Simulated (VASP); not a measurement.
A run of VASP 6.6.1 is set up as follows.

The input INCAR:

```
PREC = Accurate ; ENCUT = 500
EDIFF = 1E-6 ; ISMEAR = 0
SIGMA = 0.1 ; LREAL = False
LASPH = True ; NELM = 120
ALGO = Normal ; ISIF = 2
LWAVE = False ; LCHARG = False
GGA = PE ; NBANDS = 36
GGA_COMPAT = False
```

KPOINTS

```
Automatic mesh
0
Gamma
  10 10 10
```

POSCAR

```
MnSn3
1.0
    4.4374333121      0.0000000000      0.0000000000
    0.0000000000      4.4374333121      0.0000000000
    0.0000000000      0.0000000000      4.4374333121
Sn Mn
3 1
Direct
    0.0000000000      0.5000000000      0.5000000000
    0.5000000000      0.0000000000      0.5000000000
    0.5000000000      0.5000000000      0.0000000000
    0.0000000000      0.0000000000      0.0000000000
```

Potentials or basis: VASP PAW PBE potentials, release 64 (Sn_d, Mn_pv).

Command:

```bash
$ cat potpaw_PBE.64/Sn_d/POTCAR potpaw_PBE.64/Mn_pv/POTCAR > POTCAR
$ mpirun -np 1 vasp_std > vasp.out
```

Q: Estimate the band gap on the k mesh.

A: Zero (an odd number of electrons rules out a gap without spin polarisation).

Q: Predict the pressure.

A: -0.1 GPa.

Caveat: spin-orbit coupling is left out, which moves the levels of the heavy elements; the run has no spin polarisation. Spin polarisation is off, so any magnetic state and its effect on volume and gap are missing.

Timing: the PBE single point behind this (4 atoms in its input) took 41 s of wall time on one MPI rank of Intel Xeon 6975P-C (Granite Rapids). The host was shared with other jobs, which can slow a run.
